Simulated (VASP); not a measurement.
A run of VASP 6.6.1 is set up as follows.

The input INCAR:

```
ALGO = Normal ; EDIFF = 1E-6
ENCUT = 500 ; GGA = CA
GGA_COMPAT = F ; ISIF = 2
ISMEAR = -1 ; LASPH = T
LCHARG = T ; LELF = T
LREAL = F ; LVHAR = T
LWAVE = F ; NBANDS = 10
NELM = 120 ; PREC = Accurate
SIGMA = 0.05
```

The input KPOINTS:

```
k-points
0
Gamma
  11 11 11
```

Contents of POSCAR:

```
Ir
1.0
    0.0000000000      1.9064168534      1.9064168534
    1.9064168534      0.0000000000      1.9064168534
    1.9064168534      1.9064168534      0.0000000000
Ir
1
Direct
    0.0000000000      0.0000000000      0.0000000000
```

Potentials or basis: VASP PAW LDA potentials, release 64 (Ir).

Launch:

```sh
$ cat potpaw_LDA.64/Ir/POTCAR > POTCAR
$ mpirun -np 1 vasp_std > vasp.out
```

Question: Predict the band gap on the k mesh.

Answer: Zero (an odd number of electrons rules out a gap without spin polarisation).

Question: Predict the pressure.

Answer: 2.6 GPa.

Caveat: spin-orbit coupling is left out, which moves the levels of the heavy elements.

Run time: the LDA single point behind this needed 6.8 s of wall time on one MPI rank of Intel Xeon 8481C. The host was shared with other jobs, which can slow a run.
